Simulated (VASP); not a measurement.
Input of a VASP 6.6.1 run:

Contents of INCAR:

```
ALGO = Fast
EDIFF = 1E-6
ENCUT = 520
GGA = PE
ISIF = 2
ISMEAR = 0
LASPH = True
LCHARG = False
LREAL = False
LWAVE = False
NBANDS = 16
NELM = 80
PREC = Accurate
SIGMA = 0.15
```

KPOINTS

```
k-points
0
Gamma
  12 12 14
```

POSCAR

```
Ir
1.0
    0.0000000000     -1.9353284930     -1.9353284930
   -1.9353284930      0.0000000000     -1.9353284930
    1.9353284930      1.9353284930     -3.8706569859
Ir
2
Direct
    0.5134794950      0.5342815065      0.4992559205
   -0.0134794950     -0.0342815065      0.0007440795
```

Potentials or basis: VASP PAW PBE potentials, release 64 (Ir).

Launch:

```bash
$ cat potpaw_PBE.64/Ir/POTCAR > POTCAR
$ mpirun -np 1 vasp_std > vasp.out
```

(1) Estimate the pressure.

(2) Estimate the band gap on the k mesh.

(3) Estimate the largest force.

## Answers

(1) 2.5 GPa.

(2) zero (bands 9 and 10 overlap by 2.57 eV).

(3) 1.012 eV/Å.

Caveat: the cell differs from its parent crystal (atoms moved at random); spin-orbit coupling is left out, which moves the levels of the heavy elements; forces of over 1 eV/Å act on the atoms, so gaps and moduli don't describe the material at rest.

Timing: the PBE single point behind this (2 atoms in its input) needed 11 min on one MPI rank of AMD EPYC 7R43 (Zen 3). The host was shared with other jobs.
